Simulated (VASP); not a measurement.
A run of VASP 6.6.1 is set up as follows.

Contents of INCAR:

```
PREC = Accurate
ENCUT = 520
EDIFF = 1E-6
ISMEAR = -1
SIGMA = 0.01
LREAL = False
LASPH = True
NELM = 120
ALGO = Normal
ISIF = 2
LWAVE = False
LCHARG = True
GGA = CA
LELF = True
LVHAR = True
NBANDS = 88
NELECT = 146.0
GGA_COMPAT = False
```

File KPOINTS:

```
Automatic mesh
0
Gamma
  1 1 1
  0.25 0.25 0.25
```

File POSCAR:

```
Hf3Si4O16
1.0
    6.6465279200      0.0000000000      0.0000000000
    0.0000000000      6.6465279200      0.0000000000
    0.0000000000      0.0000000000      6.0147349600
Hf Si O
3 4 16
Direct
   -0.0002085000      0.0006001000      0.0002152700
    0.0002265400      0.4996510700      0.2663139900
    0.5007405800      0.0001620900      0.7341150500
    0.0009489100      0.5000860400      0.7438258700
    0.5003089100     -0.0005497200      0.2566027000
    0.0006175400     -0.0002253800      0.5002136500
    0.5005460400      0.4998437000      0.0002129700
    0.0009358300      0.8190476800      0.3196449300
    0.5009987800      0.2918068500      0.8540026100
    0.1827103800      0.5001487700      0.5675655300
    0.6930856700      0.0002923500      0.0803239000
    0.3083460100      0.0004229200      0.0794163700
    0.8190874400      0.5000522900      0.5674676800
    0.0007122600      0.1808415400      0.3201532600
    0.5007463400      0.7083841200      0.8551693300
    0.2919987000      0.4996402600      0.1452492500
    0.8195502900     -0.0003389800      0.6802767700
   -0.0000164000      0.6920518600      0.9210116900
    0.5003539500      0.1813060600      0.4329673400
    0.0000944000      0.3073131500      0.9201059100
    0.5002460000      0.8176836300      0.4328578800
    0.1813431700     -0.0005445300      0.6807815500
    0.7085779500      0.4993957000      0.1464298800
```

Potentials or basis: VASP PAW LDA potentials, release 64 (Hf_pv, Si, O).

The run is started by

```sh
$ cat potpaw_LDA.64/Hf_pv/POTCAR potpaw_LDA.64/Si/POTCAR potpaw_LDA.64/O/POTCAR > POTCAR
$ mpirun -np 1 vasp_std > vasp.out
```

Estimate the largest force.

0.548 eV/Å.

Forces on the atoms (eV/Å):
```
Hf   0.086 -0.086  0.000
Hf   0.017  0.050  0.047
Hf  -0.050 -0.018 -0.047
Si  -0.030  0.018  0.047
Si  -0.018  0.029 -0.047
Si   0.029 -0.030  0.000
Si   0.004 -0.005  0.000
O   -0.017 -0.002 -0.175
O   -0.001 -0.289  0.056
O   -0.517 -0.006 -0.171
O    0.096 -0.010 -0.146
O   -0.124 -0.011 -0.126
O    0.518 -0.002 -0.177
O   -0.006  0.019 -0.203
O    0.013  0.305  0.029
O   -0.304 -0.013 -0.029
O   -0.018  0.007  0.203
O    0.010  0.123  0.126
O    0.002 -0.518  0.177
O    0.011 -0.097  0.146
O    0.006  0.517  0.171
O    0.002  0.017  0.175
O    0.289  0.001 -0.056
```

Caveat: the cell carries a net charge on a neutralising background, which shifts energy and pressure.

The LDA single point behind this (23 atoms in its input) needed 4.6 min of wall time on one MPI rank of Intel Xeon 8481C. The host was shared with other jobs.
